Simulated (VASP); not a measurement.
# Cu (Cmcm) in VASP: a series of runs, part 2 of 2

VASP 6.6.1. The steps go on from the part before.

### 4 Single point, PBEsol (11.87 Å³/atom)

This run uses another cell than the first one, of 11.87 Å³/atom.

INCAR

```
PREC = Accurate ; ENCUT = 520
EDIFF = 1E-6 ; ISMEAR = 0
SIGMA = 0.15 ; LREAL = False
LASPH = True ; NELM = 80
ALGO = Fast ; ISIF = 2
LWAVE = False ; LCHARG = False
GGA = PS ; NBANDS = 18
```

KPOINTS

```
regular mesh
0
Gamma
  22 22 20
```

POSCAR

```
Cu
1.0
    1.1515115091     -4.0666435276      0.0000000000
    1.1515115091      4.0666435276      0.0000000000
    0.0000000000      0.0000000000      2.5343504907
Cu
2
Direct
    0.1338543804      0.8661456196      0.2500000000
    0.8661456196      0.1338543804      0.7500000000
```

Potentials or basis: VASP PAW PBE potentials, release 64 (Cu).

The run is started by

```sh
> cat potpaw_PBE.64/Cu/POTCAR > POTCAR
> mpirun -np 1 vasp_std > vasp.out
```

OUTCAR:

```text
PREC = Accurate
   ENCUT = 520
   EDIFF = 1E-6
   ISMEAR = 0
   LREAL = False
   LASPH = True
   NELM = 80
   ISIF = 2
   GGA = PS

 ion  position               nearest neighbor table
   1  0.134  0.866  0.250-   2 2.52   2 2.52   2 2.55   2 2.55   2 2.55   2 2.55
   2  0.866  0.134  0.750-   1 2.52   1 2.52   1 2.55   1 2.55   1 2.55   1 2.55

  LATTYP: Found a base centered orthorhombic cell.
 ALAT       =     2.3030230182
 B/A-ratio  =     3.5315700238
 C/A-ratio  =     1.1004451413

  Lattice vectors:

 A1 = (   1.1515115091,  -4.0666435276,   0.0000000000)
 A2 = (   1.1515115091,   4.0666435276,   0.0000000000)
 A3 = (   0.0000000000,   0.0000000000,   2.5343504907)

Analysis of symmetry for initial positions (statically):
=====================================================================
 Subroutine PRICEL returns:
 Original cell was already a primitive cell.

 Routine SETGRP: Setting up the symmetry group for a
 base centered orthorhombic supercell.

 Subroutine GETGRP returns: Found  8 space group operations
 (whereof  4 operations were pure point group operations)
 out of a pool of  8 trial point group operations.

The static configuration has the point symmetry C_2h.
 The point group associated with its full space group is D_2h.

Analysis of symmetry for dynamics (positions and initial velocities):
=====================================================================
 Subroutine PRICEL returns:
 Original cell was already a primitive cell.

 Routine SETGRP: Setting up the symmetry group for a
 base centered orthorhombic supercell.

 Subroutine GETGRP returns: Found  8 space group operations
 (whereof  4 operations were pure point group operations)
 out of a pool of  8 trial point group operations.

The dynamic configuration has the point symmetry C_2h.
 The point group associated with its full space group is D_2h.

 Subroutine INISYM returns: Found  8 space group operations
 (whereof  4 operations are pure point group operations),
 and found     1 'primitive' translations

----------------------------------------------------------------------------------------

                                     Primitive cell

  volume of cell :      23.7356

  direct lattice vectors                    reciprocal lattice vectors
     1.151511509 -4.066643528  0.000000000     0.434211900 -0.122951519  0.000000000
     1.151511509  4.066643528  0.000000000     0.434211900  0.122951519  0.000000000
     0.000000000  0.000000000  2.534350491     0.000000000  0.000000000  0.394578415

  length of vectors
     4.226531478  4.226531478  2.534350491     0.451283780  0.451283780  0.394578415

  position of ions in fractional coordinates (direct lattice)
     0.133854380  0.866145620  0.250000000
     0.866145620  0.133854380  0.750000000

  ion indices of the primitive-cell ions
   primitive index   ion index
                 1           1
                 2           2

----------------------------------------------------------------------------------------

 KPOINTS: regular mesh

Automatic generation of k-mesh.
 Grid dimensions read from file:
 generate k-points for:   22   22   20

 Generating k-lattice:

  Cartesian coordinates                     Fractional coordinates (reciprocal lattice)
     0.019736905 -0.005588705  0.000000000     0.045454545  0.000000000  0.000000000
     0.019736905  0.005588705  0.000000000     0.000000000  0.045454545  0.000000000
     0.000000000  0.000000000  0.019728921     0.000000000  0.000000000  0.050000000

  Length of vectors
     0.020512899  0.020512899  0.019728921

  Shift w.r.t. Gamma in fractional coordinates (k-lattice)
     0.000000000  0.000000000  0.000000000

 Subroutine IBZKPT returns following result:
 ===========================================

 Found   1463 irreducible k-points:

 Following reciprocal coordinates:
            Coordinates               Weight
  0.000000  0.000000  0.000000      1.000000
  0.045455  0.000000  0.000000      4.000000
  0.090909  0.000000  0.000000      4.000000
  0.136364 -0.000000  0.000000      4.000000
  0.181818 -0.000000  0.000000      4.000000
  0.227273  0.000000  0.000000      4.000000
[... 16 lines left out ...]
  0.500000  0.045455  0.000000      4.000000
 -0.454545  0.045455  0.000000      4.000000
 [... further k-points ...]
   k-points           NKPTS =   1463   k-points in BZ     NKDIM =   1463   number of bands    NBANDS=     18
   number of dos      NEDOS =    301   number of ions     NIONS =      2
   total plane-waves  NPLWV =  20480
   dimension x,y,z NGX =    32 NGY =   32 NGZ =   20
   dimension x,y,z NGXF=    64 NGYF=   64 NGZF=   40
   ions per type =               2
   NGX,Y,Z   is equivalent  to a cutoff of  12.59, 12.59, 13.12 a.u.
   NGXF,Y,Z  is equivalent  to a cutoff of  25.17, 25.17, 26.24 a.u.
 SYSTEM =  unknown system
   PREC   = accura    normal or accurate (medium, high low for compatibility)
   ISTART =      0    job   : 0-new  1-cont  2-samecut
   ICHARG =      2    charge: 1-file 2-atom 10-const
   ISPIN  =      1    spin polarized calculation?
   LNONCOLLINEAR =      F non collinear calculations
   LSORBIT =      F    spin-orbit coupling
   LASPH  =      T    aspherical Exc in radial PAW
   ENCUT  =  520.0 eV  38.22 Ry    6.18 a.u.   7.86  7.86  4.71*2*pi/ulx,y,z
   NELM   =     80;   NELMIN=  2; NELMDL= -5     # of ELM steps
   EDIFF  = 0.1E-05   stopping-criterion for ELM
   LREAL  =      F    real-space projection
   EDIFFG = 0.1E-04   stopping-criterion for IOM
   NSW    =      0    number of steps for IOM
   IBRION =     -1    ionic relax: 0-MD 1-quasi-New 2-CG
   NFREE  =      0    steps in history (QN), initial steepest desc. (CG)
   ISIF   =      2    stress and relaxation
   ISYM   =      2    0-nonsym 1-usesym 2-fastsym
   POTIM  = 0.5000    time-step for ionic-motion
   TEBEG  =    0.0;   TEEND  =   0.0 temperature during run
   PSTRESS=    0.0 pullay stress
   NELECT =      22.0000    total number of electrons
   NUPDOWN=      -1.0000    fix difference up-down
   EMIN   =  10.00;   EMAX   =-10.00  energy-range for DOS
   EFERMI =   0.00;   METHOD = LEGACY
   ISMEAR =     0;   SIGMA  =   0.15  broadening in eV -4-tet -1-fermi 0-gaus
   EFERMI_NEDOS =   21; number of points for ismear=-14 and -15
   IALGO  =     68    algorithm
   IMIX   =      4    mixing-type and parameters
     AMIX     =   0.40;   BMIX     =  1.00
     AMIX_MAG =   1.60;   BMIX_MAG =  1.00
  volume/ion in A,a.u.               =      11.87        80.09
  Fermi-wavevector in a.u.,A,eV,Ry     =   1.596181  3.016344 34.664823  2.547793
  Thomas-Fermi vector in A             =   2.693983
   LORBIT       =      0    0 simple, 1 ext, 2 COOP (PROOUT), +10 PAW based schemes
   GGA     = PS    functional components
   LHFCALC =     F    Hartree Fock is set to
   AEXX    =    0.0000 exact exchange contribution
   IVDW    =     0    specifies the selected vdW correction
   LEPSILON=     F    determine dielectric tensor
   LRPA    =     F    only Hartree local field effects (RPA)
 non-spin polarized calculation
 RMM-DIIS sequential band-by-band and
 Gauss-broadening in eV      SIGMA  =   0.15
  energy-cutoff  :      520.00
  volume of cell :       23.74
 maximum number of plane-waves:       661
   NGX = 15   NGY = 15   NGZ =  9

 number of electron      21.9999980 magnetization

 Free energy of the ion-electron system (eV)
  ---------------------------------------------------
  ext. energy  EPLUGINS =         0.00000000
  ---------------------------------------------------
  free energy    TOTEN  =        -8.21322438 eV

  energy without entropy =       -8.20683405  energy(sigma->0) =       -8.21002922

 E-fermi :   7.2990     XC(G=0): -12.8447

 val. band max:        7.2962549415   @ k =  -0.3182   0.3182   0.4500
 cond. band min:       7.3008749886   @ k =  -0.4545   0.2273   0.2000
 fundamental gap:      0.0046200471
 Fermi energy:         7.2990359771

 k-point     1 :       0.0000    0.0000    0.0000
  band No.  band energies     occupation
      1      -2.0128      2.00000
      2       2.2777      2.00000
      3       2.9193      2.00000
      4       3.3453      2.00000
      5       4.2365      2.00000
      6       4.5881      2.00000
[... 10 lines left out ...]
     17      29.3188      0.00000
     18      29.3860      0.00000
[... 463 lines left out ...]
 k-point    24 :      -0.4545    0.0455    0.0000
  band No.  band energies     occupation
      1       2.1384      2.00000
      2       2.7234      2.00000
      3       3.7112      2.00000
      4       4.2608      2.00000
      5       4.4677      2.00000
      6       4.4871      2.00000
[... 10 lines left out ...]
     17      27.4992      0.00000
     18      28.6687      0.00000

 [... further k-points ...]
[... 5 lines left out ...]
  --------------------------------------------------------------------------------------
  -------------------------------------------------------------------------------------
  Total        2.6804614     -0.8315024     -1.0839848      0.0000000      0.0000000      0.0000000
  in kB      180.9335377    -56.1271571    -73.1699414      0.0000000      0.0000000      0.0000000
  external PRESSURE =      17.2121464 kB  Pullay stress =       0.0000000 kB

 VOLUME and BASIS-vectors are now :
 -----------------------------------------------------------------------------
  energy-cutoff  :      520.00
  volume of cell :       23.74
      direct lattice vectors                 reciprocal lattice vectors
     1.151511509 -4.066643528  0.000000000     0.434211900 -0.122951519  0.000000000
     1.151511509  4.066643528  0.000000000     0.434211900  0.122951519  0.000000000
     0.000000000  0.000000000  2.534350491     0.000000000  0.000000000  0.394578415

 POSITION                                       TOTAL-FORCE (eV/Angst)
 -----------------------------------------------------------------------------------
      1.15151      2.97797      0.63359         0.000000      0.161914     -0.000000
      1.15151     -2.97797      1.90076         0.000000     -0.161914      0.000000
 -----------------------------------------------------------------------------------
    total drift:                               -0.000000     -0.000000      0.000000

  FREE ENERGIE OF THE ION-ELECTRON SYSTEM (eV)
  ---------------------------------------------------
  free  energy   TOTEN  =        -8.2132243849 eV

  energy  without entropy=       -8.2068340477  energy(sigma->0) =       -8.21002922
```

stdout:

```text
POSCAR found type information on POSCAR Cu
 POSCAR found :  1 types and       2 ions
 scaLAPACK will be used
 -----------------------------------------------------------------------------
|                                                                             |
|                                                                             |
|     You enforced a specific xc type in the INCAR file but a different       |
|     I HOPE YOU KNOW WHAT YOU ARE DOING!                                     |
|                                                                             |
 -----------------------------------------------------------------------------

 LDA part: xc-table for (Slater+PW92), standard interpolation
 POSCAR, INCAR and KPOINTS ok, starting setup
 FFT: planning ... GRIDC
 FFT: planning ... GRID_SOFT
 FFT: planning ... GRID
 WAVECAR not read
 entering main loop
WARNING in EDDRMM: call to ZHEGV failed, returncode =   6  3     17
WARNING in EDDRMM: call to ZHEGV failed, returncode =   6  3     16
WARNING in EDDRMM: call to ZHEGV failed, returncode =   8  4     16
WARNING in EDDRMM: call to ZHEGV failed, returncode =   8  4     16
WARNING in EDDRMM: call to ZHEGV failed, returncode =   6  3     17
WARNING in EDDRMM: call to ZHEGV failed, returncode =   6  3     17
WARNING in EDDRMM: call to ZHEGV failed, returncode =   6  3     16
WARNING in EDDRMM: call to ZHEGV failed, returncode =   6  3     16
WARNING in EDDRMM: call to ZHEGV failed, returncode =   6  3     16
WARNING in EDDRMM: call to ZHEGV failed, returncode =   8  4     18
WARNING in EDDRMM: call to ZHEGV failed, returncode =   6  3     16
WARNING in EDDRMM: call to ZHEGV failed, returncode =   6  3     16
WARNING in EDDRMM: call to ZHEGV failed, returncode =   6  3     16
```

Wall time 4.4 min (1 thread of Intel Xeon 6975P-C (Granite Rapids), shared host); peak memory 0.59 GiB.

What came out:

- Free energy: -8.2132 eV
- Pressure: 1.7 GPa
- Largest force: 0.162 eV/Å
- Band gap on the k mesh: zero (bands 11 and 12 overlap by 5.90 eV)

Forces on the atoms (eV/Å):
```
Cu   0.000  0.162  0.000
Cu   0.000 -0.162  0.000
```

Stress tensor (GPa, compression positive):
```
18.09  0.00  0.00
 0.00 -5.61  0.00
 0.00  0.00 -7.32
```

Caveat: the stress differs along the axes, from -7 to 18 GPa; the PAW data sets were made with another functional, which shifts forces and pressure a little.

### 5 The runs side by side

| cell | gap on the mesh (eV) | pressure (GPa) | largest force (eV/Å) |
| --- | --- | --- | --- |
| a = 4.098, b = 4.098, c = 2.450 Å, angles 90.0, 90.0, 147.2°, 2 atoms | none | 12.9 | 0.21 |
| a = 4.062, b = 4.062, c = 2.402 Å, angles 90.0, 90.0, 143.2°, 2 atoms | none | 3.2 | 0.29 |
| a = 4.227, b = 4.227, c = 2.534 Å, angles 90.0, 90.0, 148.4°, 2 atoms | none | 1.7 | 0.16 |

Alike in all rows: task single point; level PBEsol; potentials or basis VASP PAW PBE potentials, release 64 (Cu); no spin polarisation; k mesh 22 × 22 × 20; cutoff (eV) 520; smearing gaussian 0.15 eV.

Caveats: the PAW data sets were made with another functional, which shifts forces and pressure a little; the stress differs along the axes, from 8 to 22 GPa (at least some runs); the stress differs along the axes, from -9 to 11 GPa (at least some runs); the stress differs along the axes, from -7 to 18 GPa (at least some runs).

Absolute energies hang on the potentials; compare differences alone.
